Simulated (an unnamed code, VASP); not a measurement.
# One calculation of Ni, two programs

INCAR

```
  PREC = Accurate
  ENCUT = 520
  EDIFF = 1E-6
  ISMEAR = -1
  SIGMA = 0.05
  LREAL = F
  LASPH = T
  NELM = 150
  ALGO = Normal
  ISIF = 2
  LWAVE = F
  LCHARG = F
  ISPIN = 2
  MAGMOM = 0.607
  LORBIT = 11
  LMAXMIX = 4
  NBANDS = 15
```

Contents of KPOINTS:

```
Automatic mesh
0
Gamma
  26 26 26
```

Contents of POSCAR:

```
Ni
1.0
    0.0000000000      1.7349991894      1.7349991894
    1.7349991894      0.0000000000      1.7349991894
    1.7349991894      1.7349991894      0.0000000000
Ni
1
Direct
    0.0000000000      0.0000000000      0.0000000000
```

Input for the unnamed code:

```yaml
crystal:
  lattice:
    - [0.0, 1.7349996052, 1.7349996052]
    - [1.7349996052, 0.0, 1.7349996052]
    - [1.7349996052, 1.7349996052, 0.0]
  atoms:
    - { symbol: Ni, position: [0.0, 0.0, 0.0], spin: 0.607 }
hamiltonian:
  xc: lda
  pseudopotentials:
    kind: paw
    paw:
      Ni: "pseudopotentials/Ni.paw"
basis:
  ecutwfc: 420
  fft_grid_basis: typed
kpoints:
  mp_grid: { grid: [26, 26, 26], shift: [0, 0, 0] }
magnetization:
  spin_polarized: true
scf:
  occupations: { method: fermi_dirac, width: 0.05 }
output:
  stress: true
```

Alike in both runs: task single point; functional LDA; k mesh 26 × 26 × 26; occupations fermi-dirac, width 0.05 eV; collinear spin.

|  | VASP | unnamed code |
| --- | --- | --- |
| version | VASP 6.6.1 | unnamed code |
| potentials or method | VASP PAW LDA potentials, release 64 (Ni), cutoff 520 eV | plane waves (420 eV) with PAW, scalar-relativistic |
| valence electrons in the cell | 10 | 18 |

|  | VASP | unnamed code | unnamed code less VASP |
| --- | --- | --- | --- |
| pressure (GPa) | -9.4 | -9.4 | +0.04 |
| net moment per atom (μB) | 0.57 | 0.59 | +0.018 |
| size of the moment on the site where the two differ most (μB) | 0.58 | 0.62 | +0.042 |

LDA's correlation is that of Perdew and Zunger in VASP and of Perdew and Wang (1992) in the unnamed code. Site moments also hang on the region over which each program counts them. VASP's potentials hold 10 valence electrons a cell and the unnamed code's 18, so a difference there can come from the potentials and not from the codes.
